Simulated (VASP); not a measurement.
Set up this calculation in VASP 6.6.1, as the native input.

```yaml
Task: single point
Functional: r2SCAN
Potentials_or_basis: VASP PAW PBE potentials, release 64 (Hf_pv, S)
Cutoff: 520 eV
k_mesh: 8 × 8 × 2
Occupations: gaussian, width 0.1 eV
Spin: no spin polarisation
Dipole_correction: no
Further_INCAR_settings: ALGO = Normal; EDIFF = 1e-06; NBANDS = 35
```

Crystal: Hf2S.

```
Hf S
1.0
     3.43634   -0.02955    0.00480
    -1.74376    2.91111   -0.03245
     0.01667   -0.12048   11.77420
Hf S
4 2
Direct
  0.66804 0.36637 0.91610
  0.30101 0.65835 0.39360
  0.63618 0.32607 0.59518
  0.37070 0.64916 0.10361
  0.05917 0.07644 0.74786
  0.01845 0.04454 0.24244
```

These files were run (other wordings do the same):

POSCAR

```
Hf2S
1.0
    3.4363369330     -0.0295454132      0.0047996584
   -1.7437555449      2.9111112440     -0.0324451211
    0.0166671570     -0.1204750172     11.7742048565
Hf S
4 2
Direct
    0.6680408400      0.3663716988      0.9160993444
    0.3010096856      0.6583517534      0.3936002632
    0.6361825309      0.3260735861      0.5951790886
    0.3706958420      0.6491595811      0.1036139297
    0.0591749787      0.0764440588      0.7478606732
    0.0184483519      0.0445396279      0.2424355341
```

INCAR.step1

```
PREC = Accurate ; ENCUT = 520
ISMEAR = 0 ; SIGMA = 0.1
LREAL = False ; LASPH = True
NELM = 80 ; NBANDS = 35
GGA = PE ; ALGO = Normal
EDIFF = 1E-4 ; LWAVE = True
LCHARG = False
```

INCAR.step2

```
PREC = Accurate ; ENCUT = 520
EDIFF = 1E-6 ; ISMEAR = 0
SIGMA = 0.1 ; LREAL = False
LASPH = True ; NELM = 80
ALGO = Normal ; ISIF = 2
LWAVE = False ; LCHARG = False
METAGGA = R2SCAN ; LMIXTAU = True
NBANDS = 35 ; ISTART = 1
```

KPOINTS

```
Automatic mesh
0
Gamma
  8 8 2
```

Potentials or basis: VASP PAW PBE potentials, release 64 (Hf_pv, S).

Command:

```sh
$ cat potpaw_PBE.64/Hf_pv/POTCAR potpaw_PBE.64/S/POTCAR > POTCAR
$ cp INCAR.step1 INCAR
$ mpirun -np 1 vasp_std > vasp.out
$ cp INCAR.step2 INCAR
$ mpirun -np 1 vasp_std > vasp.out
```

Results of the run:

```
Pressure               : 0.9 GPa
Largest force          : 2.525 eV/Å
Band gap on the k mesh : zero (bands 26 and 27 overlap by 0.61 eV)
```

Caveat: the PAW data sets were made with another functional, which shifts forces and pressure a little; spin-orbit coupling is left out, which moves the levels of the heavy elements.

Run time: 12 min on 1 thread of Intel(R) Xeon(R) Platinum 8488C (Sapphire Rapids), on a shared host, peak memory 0.41 GiB.
